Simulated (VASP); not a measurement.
Input of a VASP 6.6.1 run:

File INCAR:

```
ALGO = Normal
DIPOL = 0.5 0.5 0.498
EDIFF = 1E-6
ENCUT = 400
GGA = PS
GGA_COMPAT = F
IDIPOL = 3
ISIF = 2
ISMEAR = 0
IVDW = 13
LASPH = T
LCHARG = F
LDIPOL = T
LREAL = F
LWAVE = F
NBANDS = 35
NELM = 120
NELMDL = -8
PREC = Accurate
SIGMA = 0.04
```

File KPOINTS:

```
k-points
0
Gamma
  12 12 1
```

Contents of POSCAR:

```
TeW2Se3
1.0
    3.3033699307      0.0000000000      0.0000000000
   -1.6516849654      2.8608022781      0.0000000000
    0.0000000000      0.0000000000     25.0400000000
Se W Te
3 2 1
Direct
    0.6666666667      0.3333333333      0.2921362299
    0.6666666667      0.3333333333      0.4245221463
    0.6666666667      0.3333333333      0.5692661373
    0.3333333333      0.6666666667      0.3583385110
    0.3333333333      0.6666666667      0.6349670552
    0.6666666667      0.3333333333      0.7107858946
```

Potentials or basis: VASP PAW PBE potentials, release 64 (Se, W_sv, Te).

The run is started by

```bash
$ cat potpaw_PBE.64/Se/POTCAR potpaw_PBE.64/W_sv/POTCAR potpaw_PBE.64/Te/POTCAR > POTCAR
$ mpirun -np 1 vasp_std > vasp.out
```

**Question.** Estimate the largest force.

**Answer.** 0.059 eV/Å.

**Question.** What does it give for the dispersion energy per atom?

**Answer.** -0.241 eV.

**Question.** Predict the band gap on the k mesh.

**Answer.** 1.29 eV (least direct gap 1.55 eV).

Forces in eV/Å, atoms in the order of the input:
```
Se   0.000  0.000 -0.059
Se   0.000  0.000  0.056
Se   0.000  0.000 -0.054
W    0.000  0.000 -0.001
W    0.000  0.000  0.017
Te   0.000  0.000  0.041
```

Caveat: the PAW data sets were made with another functional, which shifts forces and pressure a little; spin-orbit coupling is left out, which moves the levels of the heavy elements.

Timing: the PBEsol+D4 single point behind this (6 atoms in its input) needed 3.5 min of wall time on one MPI rank of Intel Xeon 8481C. The host was shared, so the time is rough.
